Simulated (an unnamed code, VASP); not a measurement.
## CuI in VASP and in the unnamed code

```
CELL_PARAMETERS angstrom
4.09020 0.00000 0.00000
0.00000 4.09020 0.00000
0.00000 0.00000 6.55146
ATOMIC_POSITIONS crystal
I 0.00000 0.50000 0.74303
I 0.50000 0.00000 0.25697
Cu 0.00000 0.00000 0.00000
Cu 0.50000 0.50000 0.00000
```

Alike in both runs: task relaxation of cell and atoms; functional PBEsol; k mesh 7 × 7 × 4; occupations fermi-dirac, width 0.05 eV; no spin polarisation.

```csv
,VASP,unnamed code
version,VASP 6.6.1,unnamed code
potentials or method,"VASP PAW PBE potentials, release 64 (I, Cu), cutoff 600 eV","all-electron LAPW, scalar-relativistic"
```

|  | VASP | unnamed code | unnamed code less VASP |
| --- | --- | --- | --- |
| relaxed volume (Å³/atom) | 26.03 | 25.99 | -0.039 |
| relaxed length of the cell vector where the two differ most in proportion (Å) | 6.470 | 6.485 | +0.0149 |

VASP's potentials were made for PBE, not for PBEsol. The unnamed code ran all-electron here, and VASP with PAW potentials.

Spin-orbit coupling is off throughout.

How long it took:

|  | VASP | unnamed code |
| --- | --- | --- |
| wall time | not given | 96 s |
| run on | 1 core | 2 threads |
| processor | virtual AMD Turin | Intel Xeon at 2.5 GHz (Skylake/Cascade Lake) |
| launch command | `mpirun -np 1 vasp_std > vasp.out` | `dft run input.yaml --threads 2 --pin off --max-ram 8192MiB --backend cpu --events-out ev --progress --plain --runs-dir out` |

Each time is that of a single run on a host shared with other jobs, which can slow it. The unnamed code's time covers its whole relaxation, of 4 steps. The unnamed code was a development build. These times show the scale of the cost.
